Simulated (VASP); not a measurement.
# MgSe (hb.bB) (F-43m) in VASP: single point with PBEsol

Aim: the single point of MgSe (hb.bB) with PBEsol.

All numbers are computed with VASP 6.6.1; they aren't measurements. Logs are shortened: lines on timing, memory, paths and dates and some standing lists are left out, and cuts for length are marked.

## 1. The cell of the first run

Symmetry: F-43m, No. 216, cubic system. The conventional cell has a = 5.937 Å, b = 5.937 Å, c = 5.937 Å, α = 90.00°, β = 90.00°, γ = 90.00°. Within 3.4 Å of Mg (site symmetry -43m) lie 4 Se at 2.57 Å. Se (site symmetry -43m) has 4 Mg at 2.57 Å within 3.4 Å.

## 2. Single point, PBEsol

Contents of INCAR:

```
SYSTEM = MgSe
  PREC = Accurate
  ENCUT = 600
  EDIFF = 1E-6
  ISMEAR = 0
  SIGMA = 0.02
  LREAL = .FALSE.
  LASPH = .TRUE.
  NELM = 120
  ALGO = Normal
  ISIF = 2
  LWAVE = .FALSE.
  LCHARG = .FALSE.
  GGA = PS
  NBANDS = 11
  GGA_COMPAT = .FALSE.
```

Contents of KPOINTS:

```
Automatic mesh
0
G
  8 8 8
  0 0 0
```

Contents of POSCAR:

```
MgSe
1.0
    0.0000000000      2.9684320545      2.9684320545
    2.9684320545      0.0000000000      2.9684320545
    2.9684320545      2.9684320545      0.0000000000
Mg Se
1 1
Direct
    0.0000000000      0.0000000000      0.0000000000
    0.2500000000      0.2500000000      0.2500000000
```

Potentials or basis: VASP PAW PBE potentials, release 64 (Mg, Se).

Launch:

```bash
cat potpaw_PBE.64/Mg/POTCAR potpaw_PBE.64/Se/POTCAR > POTCAR
mpirun -np 1 vasp_std > vasp.out
```

OUTCAR:

```text
SYSTEM = MgSe
   PREC = Accurate
   ENCUT = 600
   EDIFF = 1E-6
   ISMEAR = 0
   LREAL = .FALSE.
   LASPH = .TRUE.
   NELM = 120
   ISIF = 2
   GGA = PS

 ion  position               nearest neighbor table
   1  0.000  0.000  0.000-   2 2.57   2 2.57   2 2.57   2 2.57
   2  0.250  0.250  0.250-   1 2.57   1 2.57   1 2.57   1 2.57

  LATTYP: Found a face centered cubic cell.
 ALAT       =     5.9368641090

  Lattice vectors:

 A1 = (   0.0000000000,   2.9684320545,   2.9684320545)
 A2 = (   2.9684320545,   0.0000000000,   2.9684320545)
 A3 = (   2.9684320545,   2.9684320545,   0.0000000000)

Analysis of symmetry for initial positions (statically):
=====================================================================
 Subroutine PRICEL returns:
 Original cell was already a primitive cell.

 Routine SETGRP: Setting up the symmetry group for a
 face centered cubic supercell.

 Subroutine GETGRP returns: Found 24 space group operations
 (whereof 24 operations were pure point group operations)
 out of a pool of 48 trial point group operations.

The static configuration has the point symmetry T_d .

Analysis of symmetry for dynamics (positions and initial velocities):
=====================================================================
 Subroutine PRICEL returns:
 Original cell was already a primitive cell.

 Routine SETGRP: Setting up the symmetry group for a
 face centered cubic supercell.

 Subroutine GETGRP returns: Found 24 space group operations
 (whereof 24 operations were pure point group operations)
 out of a pool of 48 trial point group operations.

The dynamic configuration has the point symmetry T_d .

 Subroutine INISYM returns: Found 24 space group operations
 (whereof 24 operations are pure point group operations),
 and found     1 'primitive' translations

----------------------------------------------------------------------------------------

                                     Primitive cell

  volume of cell :      52.3132

  direct lattice vectors                    reciprocal lattice vectors
     0.000000000  2.968432055  2.968432055    -0.168439092  0.168439092  0.168439092
     2.968432055  0.000000000  2.968432055     0.168439092 -0.168439092  0.168439092
     2.968432055  2.968432055  0.000000000     0.168439092  0.168439092 -0.168439092

  length of vectors
     4.197996870  4.197996870  4.197996870     0.291745065  0.291745065  0.291745065

  position of ions in fractional coordinates (direct lattice)
     0.000000000  0.000000000  0.000000000
     0.250000000  0.250000000  0.250000000

  ion indices of the primitive-cell ions
   primitive index   ion index
                 1           1
[... 79 lines left out ...]
   ISIF   =      2    stress and relaxation
   ISYM   =      2    0-nonsym 1-usesym 2-fastsym
   POTIM  = 0.5000    time-step for ionic-motion
   TEBEG  =    0.0;   TEEND  =   0.0 temperature during run
   PSTRESS=    0.0 pullay stress
   NELECT =       8.0000    total number of electrons
   NUPDOWN=      -1.0000    fix difference up-down
   EMIN   =  10.00;   EMAX   =-10.00  energy-range for DOS
   EFERMI =   0.00;   METHOD = LEGACY
   ISMEAR =     0;   SIGMA  =   0.02  broadening in eV -4-tet -1-fermi 0-gaus
   EFERMI_NEDOS =   21; number of points for ismear=-14 and -15
   IALGO  =     38    algorithm
   IMIX   =      4    mixing-type and parameters
     AMIX     =   0.40;   BMIX     =  1.00
     AMIX_MAG =   1.60;   BMIX_MAG =  1.00
  volume/ion in A,a.u.               =      26.16       176.51
  Fermi-wavevector in a.u.,A,eV,Ry     =   0.875456  1.654372 10.427824  0.766423
  Thomas-Fermi vector in A             =   1.995129
   LORBIT       =      0    0 simple, 1 ext, 2 COOP (PROOUT), +10 PAW based schemes
   GGA     = PS    functional components
   LHFCALC =     F    Hartree Fock is set to
   AEXX    =    0.0000 exact exchange contribution
   IVDW    =     0    specifies the selected vdW correction
   LEPSILON=     F    determine dielectric tensor
   LRPA    =     F    only Hartree local field effects (RPA)
 non-spin polarized calculation
 Gauss-broadening in eV      SIGMA  =   0.02
  energy-cutoff  :      600.00
  volume of cell :       52.31
 maximum number of plane-waves:      1807
 NGX is ok and might be reduce to    36
   NGX = 17   NGY = 17   NGZ = 17

 number of electron       8.0000000 magnetization

 Free energy of the ion-electron system (eV)
  ---------------------------------------------------
  ext. energy  EPLUGINS =         0.00000000
  ---------------------------------------------------
  free energy    TOTEN  =        -8.00604603 eV

  energy without entropy =       -8.00604603  energy(sigma->0) =       -8.00604603

 E-fermi :   0.7133     XC(G=0):  -8.3733

 val. band max:        0.6099504367   @ k =   0.0000   0.0000   0.0000
 cond. band min:       3.1324202061   @ k =   0.0000   0.0000   0.0000
 fundamental gap:      2.5224697693
 Fermi energy:         0.7132784202

 k-point     1 :       0.0000    0.0000    0.0000
  band No.  band energies     occupation
      1     -11.0303      2.00000
      2       0.6100      2.00000
      3       0.6100      2.00000
      4       0.6100      2.00000
      5       3.1324      0.00000
      6       7.6793      0.00000
      7       7.6793      0.00000
      8       7.6793      0.00000
      9      10.8690      0.00000
     10      10.8690      0.00000
     11      12.1808      0.00000
[... 309 lines left out ...]
 k-point    24 :      -0.3750    0.2500    0.1250
  band No.  band energies     occupation
      1     -10.3695      2.00000
      2      -2.3166      2.00000
      3      -0.8066      2.00000
      4      -0.1093      2.00000
      5       5.9561      0.00000
      6       6.3334      0.00000
      7       8.6522      0.00000
      8       8.8735      0.00000
      9      10.8105      0.00000
     10      12.4274      0.00000
     11      14.0034      0.00000

 [... further k-points ...]
[... 5 lines left out ...]
  --------------------------------------------------------------------------------------
  -------------------------------------------------------------------------------------
  Total        0.0009337      0.0009337      0.0009337      0.0000000      0.0000000      0.0000000
  in kB        0.0285973      0.0285973      0.0285973      0.0000000      0.0000000      0.0000000
  external PRESSURE =       0.0285973 kB  Pullay stress =       0.0000000 kB

 VOLUME and BASIS-vectors are now :
 -----------------------------------------------------------------------------
  energy-cutoff  :      600.00
  volume of cell :       52.31
      direct lattice vectors                 reciprocal lattice vectors
     0.000000000  2.968432055  2.968432055    -0.168439092  0.168439092  0.168439092
     2.968432055  0.000000000  2.968432055     0.168439092 -0.168439092  0.168439092
     2.968432055  2.968432055  0.000000000     0.168439092  0.168439092 -0.168439092

 POSITION                                       TOTAL-FORCE (eV/Angst)
 -----------------------------------------------------------------------------------
      0.00000      0.00000      0.00000         0.000000     -0.000000      0.000000
      1.48422      1.48422      1.48422        -0.000000      0.000000     -0.000000
 -----------------------------------------------------------------------------------
    total drift:                                0.000000      0.000000      0.000000

  FREE ENERGIE OF THE ION-ELECTRON SYSTEM (eV)
  ---------------------------------------------------
  free  energy   TOTEN  =        -8.0060460275 eV

  energy  without entropy=       -8.0060460275  energy(sigma->0) =       -8.00604603
```

stdout:

```text
POSCAR found type information on POSCAR MgSe
 POSCAR found :  2 types and       2 ions
 scaLAPACK will be used
 -----------------------------------------------------------------------------
|                                                                             |
|                                                                             |
|     You enforced a specific xc type in the INCAR file but a different       |
|     I HOPE YOU KNOW WHAT YOU ARE DOING!                                     |
|                                                                             |
 -----------------------------------------------------------------------------

 LDA part: xc-table for (Slater+PW92), standard interpolation
 POSCAR, INCAR and KPOINTS ok, starting setup
 FFT: planning ... GRIDC
 FFT: planning ... GRID_SOFT
 FFT: planning ... GRID
 WAVECAR not read
 entering main loop
```

Run time: 22 s. Hardware: 1 thread of AMD EPYC 9R45 (Zen 5), shared host; peak memory 0.18 GiB.

Results:

| Item | Value |
| --- | --- |
| Free energy | -8.0060 eV |
| Pressure | 0.0 GPa |
| Band gap on the k mesh | 2.52 eV, direct |

Caveat: the PAW data sets were made with another functional, which shifts forces and pressure a little.
